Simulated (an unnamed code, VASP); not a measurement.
# BAs in VASP and in the unnamed code

The input INCAR:

```
SYSTEM = BAs
PREC = Accurate
ENCUT = 420
EDIFF = 1E-6
ISMEAR = 0
SIGMA = 0.04
LREAL = .False.
LASPH = .True.
NELM = 120
ALGO = Normal
ISIF = 2
LWAVE = .False.
LCHARG = .False.
LDIPOL = .True.
IDIPOL = 3
DIPOL = 0.5 0.5 0.652
GGA = PS
IVDW = 13
NBANDS = 11
GGA_COMPAT = .False.
NELMDL = -8
```

The input KPOINTS:

```
regular mesh
0
Gamma
  12 12 1
  0 0 0
```

The input POSCAR:

```
BAs
1.0
    3.3030850430      0.0000000000      0.0000000000
   -1.6515425215      2.8605555581      0.0000000000
    0.0000000000      0.0000000000     21.5600000000
B As
1 1
Direct
    0.3333333333      0.6666666667      0.6533370172
    0.0000000000      0.0000000000      0.6506348136
```

Input for the unnamed code:

```yaml
crystal:
  lattice:
    - [3.303085043, 0.0, 0.0]
    - [-1.6515425215, 2.8605555581, 0.0]
    - [0.0, 0.0, 21.56]
  atoms:
    - { symbol: B, position: [0.3333333333, 0.6666666667, 0.6533370172] }
    - { symbol: As, position: [0.0, 0.0, 0.6506348136] }
basis:
  ecutwfc: 420
kpoints:
  mp_grid: { grid: [12, 12, 1] }
hamiltonian:
  xc: pbesol
  dispersion: d4
  pseudopotentials: { kind: paw, paw: { folder: soft_1 } }
scf:
  occupations: { method: gaussian, width: 0.04 }
  n_extra_bands: 6
  max_iter: 160
output:
  forces: true
  eigenvalues: true
efield:
  axis: 3
  dipole_correction: true
```

Alike in both runs: task single point; functional PBEsol; dispersion D4; k mesh 12 × 12 × 1; occupations gaussian, width 0.04 eV; no spin polarisation.

|  | VASP | unnamed code |
| --- | --- | --- |
| version | VASP 6.6.1 | unnamed code |
| potentials or method | VASP PAW PBE potentials, release 64 (B, As), cutoff 420 eV | scalar-relativistic, plane waves, PAW |
| valence electrons in the cell | 8 | 18 |

VASP gave:

- gap on the k mesh at the Fermi level (eV): 0.70
- least direct gap on the mesh (eV): 0.70
- rms of the force components (eV/Å): 0.035

**Question.** Estimate the unnamed code's values.

**Answer.** gap on the k mesh at the Fermi level (eV): 0.71; least direct gap on the mesh (eV): 0.71; rms of the force components (eV/Å): 0.039.

VASP's potentials were made for PBE, not for PBEsol, and the unnamed code warns of the same on its side. Atom by atom the forces differ by 0.004 eV/Å (rms over components). VASP's potentials hold 8 valence electrons a cell and the unnamed code's 18, so a difference there can come from the potentials and not from the codes.

How long it took:

|  | VASP | unnamed code |
| --- | --- | --- |
| wall time | not given | 4 s |
| run on | 1 core | 2 threads |
| processor | Intel Xeon Platinum 8488C (Sapphire Rapids) | Arm Neoverse V1 |
| launch command | `mpirun -np 1 vasp_std > vasp.out` | `dft run input.yaml --threads 2 --pin off --max-ram 5120MiB --backend cpu --events-out ev --progress --plain --runs-dir out` |

Each time is that of a single run on a shared host, so it is rough. A time includes anything else that the run computed. The unnamed code was a development build. These times show the scale of the cost.
